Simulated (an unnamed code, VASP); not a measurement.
## CdAg4 in VASP and in the unnamed code

```
CELL_PARAMETERS angstrom
2.93339 0.00000 0.00000
0.00000 4.14844 0.00000
0.00000 0.00000 21.86680
ATOMIC_POSITIONS crystal
Ag 0.00000 0.00000 0.36937
Ag 0.50000 0.50000 0.43094
Ag 0.50000 0.50000 0.56906
Ag 0.00000 0.00000 0.63063
Cd 0.00000 0.00000 0.50000
```

Alike in both runs: task single point; functional PBE; k mesh 14 × 10 × 1; occupations fermi-dirac, width 0.08 eV; no spin polarisation.

|  | VASP | unnamed code |
| --- | --- | --- |
| version | VASP 6.6.1 | unnamed code |
| potentials or method | VASP PAW PBE potentials, release 64 (Ag, Cd), cutoff 520 eV | all-electron LAPW, scalar-relativistic |

VASP gave:

```
rms of the force components (eV/Å) : 0.079
```

Question: Estimate the unnamed code's values.

Answer: rms of the force components (eV/Å): 0.071.

The unnamed code ran all-electron here, and VASP with PAW potentials.

Time and hardware:

- unnamed code: 70 s of wall time on 2 threads of an AMD EPYC 9R45 (Zen 5), started by `dft run input.yaml --threads 2 --pin off --max-ram 4096MiB --backend cpu --events-out ev --progress --plain --runs-dir out`.

Each run was timed once on a shared host, so it is rough. A time includes anything else that the run computed. The unnamed code was a development build. These times show the scale of the cost.
